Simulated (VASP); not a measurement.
# GaN (v_r2.b) in VASP: single point with PBEsol+D4

Aim: the single point of GaN (v_r2.b) with PBEsol+D4.

Program: VASP 6.6.1. These are calculated values, not measurements. Logs are shortened: lines on timing, memory, paths and dates and some standing lists are left out, and cuts for length are marked.

## (1) The cell of the first run

The cell holds a slab with vacuum, 2 atoms: a = 3.151 Å, b = 3.151 Å, c = 21.320 Å, α = 90.00°, β = 90.00°, γ = 120.00°.

## (2) Single point, PBEsol+D4

INCAR reads:

```
SYSTEM = GaN
PREC = Accurate ; ENCUT = 520
EDIFF = 1E-6 ; ISMEAR = 0
SIGMA = 0.04 ; LREAL = .False.
LASPH = .True. ; NELM = 120
ALGO = Normal ; ISIF = 2
LWAVE = .False. ; LCHARG = .True.
LDIPOL = .True. ; IDIPOL = 3
DIPOL = 0.5 0.5 0.654 ; GGA = PS
IVDW = 13 ; LELF = .True.
LVHAR = .True. ; LVACPOTAV = .True.
NBANDS = 16 ; GGA_COMPAT = .False.
NELMDL = -8
```

KPOINTS reads:

```
regular mesh
0
Gamma
  12 12 1
  0 0 0
```

POSCAR reads:

```
GaN
1.0
    3.1513997413      0.0000000000      0.0000000000
   -1.5756998707      2.7291922334      0.0000000000
    0.0000000000      0.0000000000     21.3200000000
Ga N
1 1
Direct
    0.3333333333      0.6666666667      0.6531940807
    0.6666666667      0.3333333333      0.6543407114
```

Potentials or basis: VASP PAW PBE potentials, release 64 (Ga_d, N).

Command:

```bash
$ cat potpaw_PBE.64/Ga_d/POTCAR potpaw_PBE.64/N/POTCAR > POTCAR
$ mpirun -np 1 vasp_std > vasp.out
```

OUTCAR:

```text
SYSTEM = GaN
   PREC = Accurate
   ENCUT = 520
   EDIFF = 1E-6
   ISMEAR = 0
   LREAL = .False.
   LASPH = .True.
   NELM = 120
   ISIF = 2
   GGA = PS
   IVDW = 13
   NELMDL = -8

 ion  position               nearest neighbor table
   1  0.333  0.667  0.653-   2 1.82   2 1.82   2 1.82
   2  0.667  0.333  0.654-   1 1.82   1 1.82   1 1.82

  LATTYP: Found a hexagonal cell.
 ALAT       =     3.1513997413
 C/A-ratio  =     6.7652477471

  Lattice vectors:

 A1 = (   3.1513997413,   0.0000000000,   0.0000000000)
 A2 = (  -1.5756998707,   2.7291922334,   0.0000000000)
 A3 = (   0.0000000000,   0.0000000000,  21.3200000000)

Analysis of symmetry for initial positions (statically):
=====================================================================
 Subroutine PRICEL returns:
 Original cell was already a primitive cell.

 Routine SETGRP: Setting up the symmetry group for a
 hexagonal supercell.

 Subroutine GETGRP returns: Found  6 space group operations
 (whereof  6 operations were pure point group operations)
 out of a pool of 24 trial point group operations.

The static configuration has the point symmetry C_3v.

Analysis of symmetry for dynamics (positions and initial velocities):
=====================================================================
 Subroutine PRICEL returns:
 Original cell was already a primitive cell.

 Routine SETGRP: Setting up the symmetry group for a
 hexagonal supercell.

 Subroutine GETGRP returns: Found  6 space group operations
 (whereof  6 operations were pure point group operations)
 out of a pool of 24 trial point group operations.

The dynamic configuration has the point symmetry C_3v.

 Subroutine INISYM returns: Found  6 space group operations
 (whereof  6 operations are pure point group operations),
 and found     1 'primitive' translations

----------------------------------------------------------------------------------------

                                     Primitive cell

  volume of cell :     183.3685

  direct lattice vectors                    reciprocal lattice vectors
     3.151399741  0.000000000  0.000000000     0.317319313  0.183204391  0.000000000
    -1.575699871  2.729192233  0.000000000     0.000000000  0.366408781  0.000000000
     0.000000000  0.000000000 21.320000000     0.000000000  0.000000000  0.046904315

  length of vectors
     3.151399741  3.151399741 21.320000000     0.366408781  0.366408781  0.046904315

  position of ions in fractional coordinates (direct lattice)
     0.333333333  0.666666667  0.653194081
[... 77 lines left out ...]
   NFREE  =      0    steps in history (QN), initial steepest desc. (CG)
   ISIF   =      2    stress and relaxation
   ISYM   =      2    0-nonsym 1-usesym 2-fastsym
   POTIM  = 0.5000    time-step for ionic-motion
   TEBEG  =    0.0;   TEEND  =   0.0 temperature during run
   PSTRESS=    0.0 pullay stress
   NELECT =      18.0000    total number of electrons
   NUPDOWN=      -1.0000    fix difference up-down
   EMIN   =  10.00;   EMAX   =-10.00  energy-range for DOS
   EFERMI =   0.00;   METHOD = LEGACY
   ISMEAR =     0;   SIGMA  =   0.04  broadening in eV -4-tet -1-fermi 0-gaus
   EFERMI_NEDOS =   21; number of points for ismear=-14 and -15
   IALGO  =     38    algorithm
   IMIX   =      4    mixing-type and parameters
     AMIX     =   0.40;   BMIX     =  1.00
     AMIX_MAG =   1.60;   BMIX_MAG =  1.00
  volume/ion in A,a.u.               =      91.68       618.72
  Fermi-wavevector in a.u.,A,eV,Ry     =   0.755192  1.427106  7.759606  0.570315
  Thomas-Fermi vector in A             =   1.853031
   LORBIT       =      0    0 simple, 1 ext, 2 COOP (PROOUT), +10 PAW based schemes
   GGA     = PS    functional components
   LHFCALC =     F    Hartree Fock is set to
   AEXX    =    0.0000 exact exchange contribution
   IVDW    =    13    specifies the selected vdW correction
   LEPSILON=     F    determine dielectric tensor
   LRPA    =     F    only Hartree local field effects (RPA)
 non-spin polarized calculation
 Gauss-broadening in eV      SIGMA  =   0.04
  energy-cutoff  :      520.00
  volume of cell :      183.37
 maximum number of plane-waves:      4974
 NGX is ok and might be reduce to    24
   NGX = 11   NGY = 11   NGZ = 79

 dipolmoment           0.000000      0.000000     -0.000000 electrons x Angstroem

 number of electron      18.0000006 magnetization

 dipolmoment           0.000000      0.000000      0.007063 electrons x Angstroem

 Free energy of the ion-electron system (eV)
  ---------------------------------------------------
  ext. energy  EPLUGINS =         0.00000000
  ---------------------------------------------------
  free energy    TOTEN  =       -12.24481733 eV

  energy without entropy =      -12.24481733  energy(sigma->0) =      -12.24481733

 E-fermi :  -3.9341     XC(G=0):  -2.1611

 val. band max:       -4.1183061002   @ k =   0.3333   0.3333   0.0000
 cond. band min:      -1.6144546373   @ k =   0.0000   0.0000   0.0000
 fundamental gap:      2.5038514629
 Fermi energy:        -3.9341223703

 k-point     1 :       0.0000    0.0000    0.0000
  band No.  band energies     occupation
      1     -19.6008      2.00000
      2     -17.4045      2.00000
      3     -17.4045      2.00000
      4     -17.0716      2.00000
      5     -17.0716      2.00000
      6     -16.4267      2.00000
[... 338 lines left out ...]
      3     -17.1990      2.00000
      4     -17.1359      2.00000
      5     -17.0414      2.00000
      6     -14.8089      2.00000
[... 8 lines left out ...]
     15       7.4275      0.00000
     16       7.7029      0.00000

------------------------ aborting loop because EDIFF is reached ----------------------------------------

  DFT-D4 for vdW energy calculation

  Edisp (eV):   -0.15475

  FORCE on cell =-STRESS in cart. coord.  units (eV):
  Direction    XX          YY          ZZ          XY          YZ          ZX
  --------------------------------------------------------------------------------------
  -------------------------------------------------------------------------------------
  Total       0.81658     0.81658    -0.05058    -0.00000     0.00000    -0.00000
  in kB       7.13488     7.13488    -0.44194    -0.00000     0.00000    -0.00000
  external pressure =        4.61 kB  Pullay stress =        0.00 kB

 VOLUME and BASIS-vectors are now :
 -----------------------------------------------------------------------------
  energy-cutoff  :      520.00
  volume of cell :      183.37
      direct lattice vectors                 reciprocal lattice vectors
     3.151399741  0.000000000  0.000000000     0.317319313  0.183204391  0.000000000
    -1.575699871  2.729192233  0.000000000     0.000000000  0.366408781  0.000000000
     0.000000000  0.000000000 21.320000000     0.000000000  0.000000000  0.046904315

 POSITION                                       TOTAL-FORCE (eV/Angst)
 -----------------------------------------------------------------------------------
     -0.00000      1.81946     13.92610        -0.000000     -0.000000      0.088518
      1.57570      0.90973     13.95054         0.000000      0.000000     -0.088518
 -----------------------------------------------------------------------------------
    total drift:                                0.000009     -0.000004      0.001050

  FREE ENERGIE OF THE ION-ELECTRON SYSTEM (eV)
  ---------------------------------------------------
  free  energy   TOTEN  =       -12.3995685877 eV

  energy  without entropy=      -12.3995685877  energy(sigma->0) =      -12.39956859

 vacuum level on the upper side and lower side of the slab         1.335         1.186
```

Wall time 3.4 min (1 thread of Intel Xeon 8259CL, shared host); peak memory 0.3 GiB.

Results:

- Free energy: -12.3996 eV
- Largest force: 0.089 eV/Å
- Band gap on the k mesh: 2.50 eV, indirect (least direct gap 2.68 eV)
- Dispersion energy per atom: -0.077 eV

Forces on the atoms (eV/Å):
```
Ga   0.000  0.000  0.089
N    0.000  0.000 -0.089
```

Caveat: the PAW data sets were made with another functional, which shifts forces and pressure a little.
